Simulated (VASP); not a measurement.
# SiNi: single point with r2SCAN+U

The system is SiNi.

```
Ni Si
1.0
     2.94277    0.00000    0.00000
     0.00000    3.28033    0.00000
     0.00000    0.00000    4.67745
Ni Si
2 2
Direct
  0.50000 0.50000 0.34250
  0.00000 0.00000 0.65750
  0.50000 0.50000 0.84314
  0.00000 0.00000 0.15686
```

```
Program             : VASP 6.6.1
Task                : single point
Functional          : r2SCAN
Potentials or basis : VASP PAW PBE potentials, release 64 (Ni, Si)
Cutoff              : 660 eV
k mesh              : 9 × 8 × 6
Occupations         : fermi-dirac, width 0.05 eV
Spin                : collinear spin, ferromagnetic start
Starting moments    : [1.0, 1.0, 0.0, 0.0] μB
Hubbard terms       : Ni d U = 4.0 eV
```

The pressure is -5.9 GPa and the largest force is 0.235 eV/Å. The band gap on the k mesh is zero (filled and empty bands overlap). The net moment is 0.00 μB per cell. The valence electrons inside the program's atomic spheres are Ni 9.78; Si 1.60.

Forces in eV/Å, atoms in the order of the input:
```
Ni   0.000  0.000  0.019
Ni   0.000  0.000 -0.019
Si   0.000  0.000 -0.235
Si   0.000  0.000  0.235
```

Stress tensor (GPa, compression positive):
```
-5.34  0.00  0.00
 0.00 -5.20  0.00
 0.00  0.00 -7.29
```

Levels at points of the mesh, in eV from the Fermi level:
Spin up:
```csv
k point,band 10,band 11,band 12,band 13,band 14,band 15,band 16,band 17,band 18,band 19
"(0.00, 0.00, 0.00)",-3.04,-2.79,-2.35,-2.23,-1.19,1.63,3.11,5.69,6.00,8.00
"(0.00, 0.50, 0.00)",-3.19,-2.82,-2.82,-2.63,-2.63,1.38,1.38,5.49,5.49,8.54
"(0.00, 0.00, 0.50)",-3.17,-3.08,-2.28,1.15,2.14,2.65,2.83,3.18,3.72,5.24
"(0.00, 0.50, 0.50)",-3.03,-2.56,-2.56,-2.39,-2.39,5.68,5.68,5.92,5.92,7.74
```
Spin down:
```tsv
k point	band 11	band 12	band 13	band 14	band 15	band 16	band 17	band 18
(0.00, 0.00, 0.00)	-2.79	-2.35	-2.23	-1.19	1.63	3.11	5.69	6.00
(0.00, 0.50, 0.00)	-2.82	-2.82	-2.63	-2.63	1.38	1.38	5.49	5.49
(0.00, 0.00, 0.50)	-3.08	-2.28	1.15	2.14	2.65	2.83	3.18	3.72
(0.00, 0.50, 0.50)	-2.56	-2.56	-2.39	-2.39	5.68	5.68	5.92	5.92
```

Eigenvalues of the final occupation matrices:
```tsv
site	spin	trace	eigenvalues
site 1 d	1	4.36	0.83 0.86 0.87 0.88 0.93
site 1 d	2	4.36	0.83 0.86 0.87 0.88 0.93
site 2 d	1	4.36	0.83 0.86 0.87 0.88 0.93
site 2 d	2	4.36	0.83 0.86 0.87 0.88 0.93
```

Run time: 8.2 min on 1 thread of AMD EPYC 9R45 96-Core Processor (Zen 5), with other jobs on the host, peak memory 0.35 GiB.

Caveat: the cell stands under tension; the moments typed at the start vanished in this run; the PAW data sets were made with another functional, which shifts forces and pressure a little; the U is typed as a test and isn't derived for this compound. The state reached can hang on the start; a lower one may exist.
